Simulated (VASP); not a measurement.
Ta, 5 atoms in the cell. The cell holds a slab with vacuum, 5 atoms: a = 2.875 Å, b = 2.875 Å, c = 25.391 Å, α = 90.00°, β = 90.00°, γ = 109.47°. 

```yaml
Program: VASP 6.6.1
Task: single point
Functional: PBE
Potentials_or_basis: VASP PAW PBE potentials, release 64 (Ta_pv)
Cutoff: 520 eV
k_mesh: 13 × 13 × 1
Occupations: fermi-dirac, width 0.1 eV
Spin: no spin polarisation
Dipole_correction: yes
Further_INCAR_settings: ALGO = Normal; EDIFF = 1e-06; NBANDS = 36
```

Potentials or basis: VASP PAW PBE potentials, release 64 (Ta_pv).

Command:

```console
$ cat potpaw_PBE.64/Ta_pv/POTCAR > POTCAR
$ mpirun -np 1 vasp_std > vasp.out
```

Hardware: 1 thread of AMD EPYC 7R13, with other jobs on the host.

Task: Estimate the wall time of this run.

Result: It took 15 min on 1 thread of AMD EPYC 7R13 (shared host), peak memory 0.46 GiB. Counts: scf iterations 20, k points 49.
